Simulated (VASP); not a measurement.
# TiN (Fm-3m) in VASP: notebook, part 2 of 3

VASP 6.6.1. Earlier steps stand in the parts before.

## 3. Single point, LDA

The input, INCAR:

```
SYSTEM = TiN
PREC = Accurate ; ENCUT = 600
EDIFF = 1E-6 ; ISMEAR = 0
SIGMA = 0.1 ; LREAL = .FALSE.
LASPH = .TRUE. ; NELM = 120
ALGO = Normal ; ISIF = 2
LWAVE = .FALSE. ; LCHARG = .FALSE.
GGA = CA ; NBANDS = 16
GGA_COMPAT = .FALSE.
```

The input, KPOINTS:

```
Automatic mesh
0
G
  18 18 18
  0 0 0
```

The input, POSCAR:

```
TiN
1.0
    0.0000000000      2.0858878494      2.0858878494
    2.0858878494      0.0000000000      2.0858878494
    2.0858878494      2.0858878494      0.0000000000
Ti N
1 1
Direct
    0.0000000000      0.0000000000      0.0000000000
    0.5000000000      0.5000000000      0.5000000000
```

Potentials or basis: VASP PAW LDA potentials, release 64 (Ti_sv, N).

Run with:

```
> cat potpaw_LDA.64/Ti_sv/POTCAR potpaw_LDA.64/N/POTCAR > POTCAR
> mpirun -np 1 vasp_std > vasp.out
```

OUTCAR:

```text
SYSTEM = TiN
   PREC = Accurate
   ENCUT = 600
   EDIFF = 1E-6
   ISMEAR = 0
   LREAL = .FALSE.
   LASPH = .TRUE.
   NELM = 120
   ISIF = 2
   GGA = CA

 ion  position               nearest neighbor table
   1  0.000  0.000  0.000-   2 2.09   2 2.09   2 2.09   2 2.09   2 2.09   2 2.09
   2  0.500  0.500  0.500-   1 2.09   1 2.09   1 2.09   1 2.09   1 2.09   1 2.09

  LATTYP: Found a face centered cubic cell.
 ALAT       =     4.1717756988

  Lattice vectors:

 A1 = (   0.0000000000,   2.0858878494,   2.0858878494)
 A2 = (   2.0858878494,   0.0000000000,   2.0858878494)
 A3 = (   2.0858878494,   2.0858878494,   0.0000000000)

Analysis of symmetry for initial positions (statically):
=====================================================================
 Subroutine PRICEL returns:
 Original cell was already a primitive cell.

 Routine SETGRP: Setting up the symmetry group for a
 face centered cubic supercell.

 Subroutine GETGRP returns: Found 48 space group operations
 (whereof 48 operations were pure point group operations)
 out of a pool of 48 trial point group operations.

The static configuration has the point symmetry O_h .

Analysis of symmetry for dynamics (positions and initial velocities):
=====================================================================
 Subroutine PRICEL returns:
 Original cell was already a primitive cell.

 Routine SETGRP: Setting up the symmetry group for a
 face centered cubic supercell.

 Subroutine GETGRP returns: Found 48 space group operations
 (whereof 48 operations were pure point group operations)
 out of a pool of 48 trial point group operations.

The dynamic configuration has the point symmetry O_h .

 Subroutine INISYM returns: Found 48 space group operations
 (whereof 48 operations are pure point group operations),
 and found     1 'primitive' translations

----------------------------------------------------------------------------------------

                                     Primitive cell

  volume of cell :      18.1511

  direct lattice vectors                    reciprocal lattice vectors
     0.000000000  2.085887849  2.085887849    -0.239706080  0.239706080  0.239706080
     2.085887849  0.000000000  2.085887849     0.239706080 -0.239706080  0.239706080
     2.085887849  2.085887849  0.000000000     0.239706080  0.239706080 -0.239706080

  length of vectors
     2.949890886  2.949890886  2.949890886     0.415183110  0.415183110  0.415183110

  position of ions in fractional coordinates (direct lattice)
     0.000000000  0.000000000  0.000000000
     0.500000000  0.500000000  0.500000000

  ion indices of the primitive-cell ions
   primitive index   ion index
                 1           1
                 2           2

----------------------------------------------------------------------------------------

 KPOINTS: Automatic mesh

Automatic generation of k-mesh.
 Grid dimensions read from file:
 generate k-points for:   18   18   18

 Generating k-lattice:

  Cartesian coordinates                     Fractional coordinates (reciprocal lattice)
    -0.013317004  0.013317004  0.013317004     0.055555556  0.000000000  0.000000000
     0.013317004 -0.013317004  0.013317004     0.000000000  0.055555556  0.000000000
     0.013317004  0.013317004 -0.013317004     0.000000000  0.000000000  0.055555556

  Length of vectors
     0.023065728  0.023065728  0.023065728

  Shift w.r.t. Gamma in fractional coordinates (k-lattice)
     0.000000000  0.000000000  0.000000000

 Subroutine IBZKPT returns following result:
 ===========================================

 Found    195 irreducible k-points:

 Following reciprocal coordinates:
            Coordinates               Weight
  0.000000  0.000000  0.000000      1.000000
  0.055556  0.000000  0.000000      8.000000
  0.111111  0.000000  0.000000      8.000000
  0.166667  0.000000  0.000000      8.000000
  0.222222  0.000000  0.000000      8.000000
  0.277778  0.000000  0.000000      8.000000
[... 16 lines left out ...]
 -0.277778  0.055556  0.000000     24.000000
 -0.222222  0.055556  0.000000     24.000000
 [... further k-points ...]
   k-points           NKPTS =    195   k-points in BZ     NKDIM =    195   number of bands    NBANDS=     16
   number of dos      NEDOS =    301   number of ions     NIONS =      2
   total plane-waves  NPLWV =  13824
   dimension x,y,z NGX =    24 NGY =   24 NGZ =   24
   dimension x,y,z NGXF=    48 NGYF=   48 NGZF=   48
   ions per type =               1   1
   NGX,Y,Z   is equivalent  to a cutoff of  13.53, 13.53, 13.53 a.u.
   NGXF,Y,Z  is equivalent  to a cutoff of  27.05, 27.05, 27.05 a.u.
 SYSTEM =  TiN
   PREC   = accura    normal or accurate (medium, high low for compatibility)
   ISTART =      0    job   : 0-new  1-cont  2-samecut
   ICHARG =      2    charge: 1-file 2-atom 10-const
   ISPIN  =      1    spin polarized calculation?
   LNONCOLLINEAR =      F non collinear calculations
   LSORBIT =      F    spin-orbit coupling
   LASPH  =      T    aspherical Exc in radial PAW
   ENCUT  =  600.0 eV  44.10 Ry    6.64 a.u.   5.89  5.89  5.89*2*pi/ulx,y,z
   NELM   =    120;   NELMIN=  2; NELMDL= -5     # of ELM steps
   EDIFF  = 0.1E-05   stopping-criterion for ELM
   LREAL  =      F    real-space projection
   EDIFFG = 0.1E-04   stopping-criterion for IOM
   NSW    =      0    number of steps for IOM
   IBRION =     -1    ionic relax: 0-MD 1-quasi-New 2-CG
   NFREE  =      0    steps in history (QN), initial steepest desc. (CG)
   ISIF   =      2    stress and relaxation
   ISYM   =      2    0-nonsym 1-usesym 2-fastsym
   POTIM  = 0.5000    time-step for ionic-motion
   TEBEG  =    0.0;   TEEND  =   0.0 temperature during run
   PSTRESS=    0.0 pullay stress
   NELECT =      17.0000    total number of electrons
   NUPDOWN=      -1.0000    fix difference up-down
   EMIN   =  10.00;   EMAX   =-10.00  energy-range for DOS
   EFERMI =   0.00;   METHOD = LEGACY
   ISMEAR =     0;   SIGMA  =   0.10  broadening in eV -4-tet -1-fermi 0-gaus
   EFERMI_NEDOS =   21; number of points for ismear=-14 and -15
   IALGO  =     38    algorithm
   IMIX   =      4    mixing-type and parameters
     AMIX     =   0.40;   BMIX     =  1.00
     AMIX_MAG =   1.60;   BMIX_MAG =  1.00
  volume/ion in A,a.u.               =       9.08        61.24
  Fermi-wavevector in a.u.,A,eV,Ry     =   1.601733  3.026837 34.906418  2.565549
  Thomas-Fermi vector in A             =   2.698665
   LORBIT       =      0    0 simple, 1 ext, 2 COOP (PROOUT), +10 PAW based schemes
   GGA     = CA    functional components
   LHFCALC =     F    Hartree Fock is set to
   AEXX    =    0.0000 exact exchange contribution
   IVDW    =     0    specifies the selected vdW correction
   LEPSILON=     F    determine dielectric tensor
   LRPA    =     F    only Hartree local field effects (RPA)
 non-spin polarized calculation
 Gauss-broadening in eV      SIGMA  =   0.10
  energy-cutoff  :      600.00
  volume of cell :       18.15
 maximum number of plane-waves:       620
   NGX = 11   NGY = 11   NGZ = 11

 number of electron      16.9999996 magnetization

 Free energy of the ion-electron system (eV)
  ---------------------------------------------------
  ext. energy  EPLUGINS =         0.00000000
  ---------------------------------------------------
  free energy    TOTEN  =       -21.67364308 eV

  energy without entropy =      -21.66979330  energy(sigma->0) =      -21.67171819

 E-fermi :  11.8595     XC(G=0): -13.6469

 val. band max:       11.8242337644   @ k =   0.5000   0.2222   0.0000
 cond. band min:      11.8667002038   @ k =   0.1111   0.0556   0.0000
 fundamental gap:      0.0424664393
 Fermi energy:        11.8594970830

 k-point     1 :       0.0000    0.0000    0.0000
  band No.  band energies     occupation
      1     -45.2075      2.00000
      2     -21.5230      2.00000
      3     -21.5230      2.00000
      4     -21.5230      2.00000
      5      -5.2663      2.00000
      6       9.8057      2.00000
[... 8 lines left out ...]
     15      25.1971      0.00000
     16      32.3462      0.00000
[... 419 lines left out ...]
 k-point    24 :      -0.2222    0.0556    0.0000
  band No.  band energies     occupation
      1     -45.1447      2.00000
      2     -21.9144      2.00000
      3     -21.5819      2.00000
      4     -21.5444      2.00000
      5      -4.1142      2.00000
      6       6.2449      2.00000
[... 8 lines left out ...]
     15      25.2545      0.00000
     16      29.5013      0.00000

 [... further k-points ...]

------------------------ aborting loop because EDIFF is reached ----------------------------------------

  FORCE on cell =-STRESS in cart. coord.  units (eV):
  Direction    XX          YY          ZZ          XY          YZ          ZX
  --------------------------------------------------------------------------------------
  -------------------------------------------------------------------------------------
  Total        0.1087582      0.1087582      0.1087582      0.0000000      0.0000000      0.0000000
  in kB        9.5999702      9.5999702      9.5999702      0.0000000      0.0000000      0.0000000
  external PRESSURE =       9.5999702 kB  Pullay stress =       0.0000000 kB

 VOLUME and BASIS-vectors are now :
 -----------------------------------------------------------------------------
  energy-cutoff  :      600.00
  volume of cell :       18.15
      direct lattice vectors                 reciprocal lattice vectors
     0.000000000  2.085887849  2.085887849    -0.239706080  0.239706080  0.239706080
     2.085887849  0.000000000  2.085887849     0.239706080 -0.239706080  0.239706080
     2.085887849  2.085887849  0.000000000     0.239706080  0.239706080 -0.239706080

 POSITION                                       TOTAL-FORCE (eV/Angst)
 -----------------------------------------------------------------------------------
      0.00000      0.00000      0.00000        -0.000000      0.000000      0.000000
      2.08589      2.08589      2.08589         0.000000     -0.000000     -0.000000
 -----------------------------------------------------------------------------------
    total drift:                                0.000000     -0.000000     -0.000000

  FREE ENERGIE OF THE ION-ELECTRON SYSTEM (eV)
  ---------------------------------------------------
  free  energy   TOTEN  =       -21.6736430758 eV

  energy  without entropy=      -21.6697933013  energy(sigma->0) =      -21.67171819
```

Run time: 48 s. Hardware: 1 thread of Intel Xeon (Emerald Rapids), shared host; peak memory 0.18 GiB.

What came out:

```
Free energy            : -21.6736 eV
Pressure               : 1.0 GPa
Band gap on the k mesh : zero (an odd number of electrons rules out a gap without spin polarisation)
```

Levels at points of the mesh, in eV from the Fermi level:
```
           k point  band 5  band 6  band 7  band 8  band 9  band 10  band 11  band 12  band 13  band 14
(0.00, 0.00, 0.00)  -17.13   -2.05   -2.05   -2.05   -0.68    -0.68    -0.68     0.61     0.61     6.15
(0.50, 0.00, 0.00)  -14.37   -8.36   -5.73   -5.73    1.83     1.83     2.57     6.16     6.16     6.37
(0.50, 0.50, 0.00)  -15.69   -5.87   -3.32   -3.24   -3.24     1.77     2.60     2.60     4.07    11.29
```

Caveat: an odd number of electrons without spin polarisation forces a metal; a magnetic or distorted state may lie lower.

(Part 2 of 3 ends here.)

The gap in the log of VASP goes by the Fermi energy; the results here count the filled bands.